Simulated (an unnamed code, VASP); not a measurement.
**Ge in VASP and in the unnamed code**

```xyz
7
Lattice="3.6100 2.0843 3.3997 -3.6100 2.0843 3.3997 0.0000 -4.1685 3.3997" Properties=species:S:1:pos:R:3 pbc="T T T"
Ge    1.3377   -1.9786    4.5229
Ge    1.0447    2.1478    4.5229
Ge   -2.3824   -0.1692    4.5229
Ge   -1.3377    1.9786    5.6763
Ge   -1.0447   -2.1478    5.6763
Ge    2.3824    0.1692    5.6763
Ge    0.0000    0.0000    0.0000
```

Alike in both runs: functional PBE; k mesh 6 × 6 × 6; occupations gaussian, width 0.1 eV; no spin polarisation.

The unnamed code relaxed the structure, and its values are those at the end. VASP's run is a single point on that final structure, the one shown.

|  | VASP | unnamed code |
| --- | --- | --- |
| version | VASP 6.6.1 | unnamed code |
| potentials or method | VASP PAW PBE potentials, release 64 (Ge_d) | scalar-relativistic, plane waves, PAW |
| plane-wave cutoff (eV) | 520 | 420 |
| valence electrons in the cell | 98 | 98 |

```csv
,VASP,unnamed code,unnamed code less VASP
gap on the k mesh at the Fermi level (eV),none,none,-
pressure (GPa),0.0,0.0,0.00
```

A gap of «none» marks a metal or a gap that the smearing closes. With one functional, cell and mesh, what is left measures potentials, basis and numerics.

Cost of the runs:

- unnamed code: 103 s of wall time on 1 thread of an Intel Xeon Platinum 8559C (Emerald Rapids), started by `dft run input.yaml --threads 1 --pin off --max-ram 2560MiB --backend cpu --events-out ev --progress --plain --runs-dir out`.

Each run was timed once on a host shared with other jobs, which can slow it. The unnamed code's time covers its whole relaxation, of 9 steps. The unnamed code was a development build. These times show the scale of the cost.
